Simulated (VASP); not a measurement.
Input of a VASP 6.6.1 run:

Contents of INCAR:

```
SYSTEM = Mo4HCS8
PREC = Accurate ; ENCUT = 520
EDIFF = 1E-6 ; ISMEAR = -1
SIGMA = 0.05 ; LREAL = .False.
LASPH = .True. ; NELM = 200
ALGO = Normal ; ISIF = 2
LWAVE = .False. ; LCHARG = .False.
ISPIN = 2 ; MAGMOM = 0 0 0 0 0 0 0 0 0 0 0 0 0 0
LORBIT = 11 ; LMAXMIX = 4
GGA = PE ; NBANDS = 72
GGA_COMPAT = .False. ; NELMDL = -8
```

The input KPOINTS:

```
Automatic mesh
0
Gamma
  2 2 1
  0 0 0
```

POSCAR

```
Mo4HCS8
1.0
    6.3600000000      0.0000000000      0.0000000000
   -3.1800000000      5.5079220000      0.0000000000
    0.0000000000      0.0000000000     14.1500000000
Mo S C H
4 8 1 1
Direct
    0.0188189423     -0.0008614864      0.1781036749
   -0.0038988578      0.4752963096      0.1870390106
    0.5425096966      0.0217495818      0.1870530742
    0.5121203732      0.5057203061      0.1951090459
    0.2932208525      0.1687618307      0.3158055124
    0.3707315410      0.1833027047      0.0778744876
    0.3415057885      0.6762005707      0.2984432509
    0.3519286378      0.6658255146      0.0799756184
    0.8021448802      0.2156350435      0.3292184452
    0.8549823228      0.1627904317      0.0708053004
    0.8491591146      0.7247047071      0.3157427562
    0.8345596147      0.6471453299      0.0779068551
   -0.0359368420      0.0539121651      0.3202320848
    0.1848208260     -0.1668498574      0.1822385159
```

Potentials or basis: VASP PAW PBE potentials, release 64 (Mo_sv, S, C, H).

The run is started by

```console
$ cat potpaw_PBE.64/Mo_sv/POTCAR potpaw_PBE.64/S/POTCAR potpaw_PBE.64/C/POTCAR potpaw_PBE.64/H/POTCAR > POTCAR
$ mpirun -np 1 vasp_std > vasp.out
```

**Question.** Estimate the net moment.

**Answer.** 0.00 μB per cell.

**Question.** What does it give for the largest force?

**Answer.** 0.087 eV/Å.

Forces in eV/Å, atoms in the order of the input:
```
Mo  -0.008  0.003  0.000
Mo   0.000 -0.014 -0.016
Mo   0.015  0.002 -0.019
Mo  -0.007  0.004 -0.014
S   -0.066 -0.030  0.000
S    0.000 -0.006  0.015
S    0.003  0.003 -0.010
S    0.008 -0.001  0.013
S    0.076 -0.042  0.005
S   -0.002  0.002  0.015
S   -0.007  0.070  0.005
S    0.006  0.005  0.012
C   -0.013  0.005  0.000
H   -0.002  0.000 -0.007
```

Caveat: the k points lie up to 0.57 Å⁻¹ apart.

Cost: the PBE single point behind this (14 atoms in its input) took 23 min (wall time) on one MPI rank of Intel Xeon 8259CL. The host was shared with other jobs, which can slow a run.
